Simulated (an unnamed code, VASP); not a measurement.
# Ga in VASP and in the unnamed code

```
Ga
1.0
    -2.86523    2.51674    1.28107
     2.51674   -2.86523    1.28107
     2.56815    2.56815   -1.91932
Ga
2
Direct
  0.99167 0.00833 0.00000
  0.75833 0.24167 0.50000
```

Alike in both runs: task single point; functional LDA; k mesh 17 × 17 × 11; occupations fermi-dirac, width 0.1 eV; no spin polarisation.

|  | VASP | unnamed code |
| --- | --- | --- |
| version | VASP 6.6.1 | unnamed code |
| potentials or method | VASP PAW LDA potentials, release 64 (Ga_d), cutoff 520 eV | plane waves (420 eV) with PAW, scalar-relativistic |
| valence electrons in the cell | 26 | 26 |

```tsv
	VASP	unnamed code	unnamed code less VASP
pressure (GPa)	7.4	7.1	-0.36
traceless stress, the component that is largest in VASP (GPa)	1.39	1.36	-0.039
```

LDA's correlation is that of Perdew and Zunger in VASP and of Perdew and Wang (1992) in the unnamed code.

Time and hardware:

|  | VASP | unnamed code |
| --- | --- | --- |
| wall time | not given | 15 s |
| run on | 1 core | 2 threads |
| processor | Intel Xeon 6975P-C | Arm Neoverse V2 |
| launch command | `mpirun -np 1 vasp_std > vasp.out` | not recorded |

Each run was timed once on a shared host, so it is rough. A run may also have computed things that aren't shown. The unnamed code was a development build. These times show the scale of the cost.
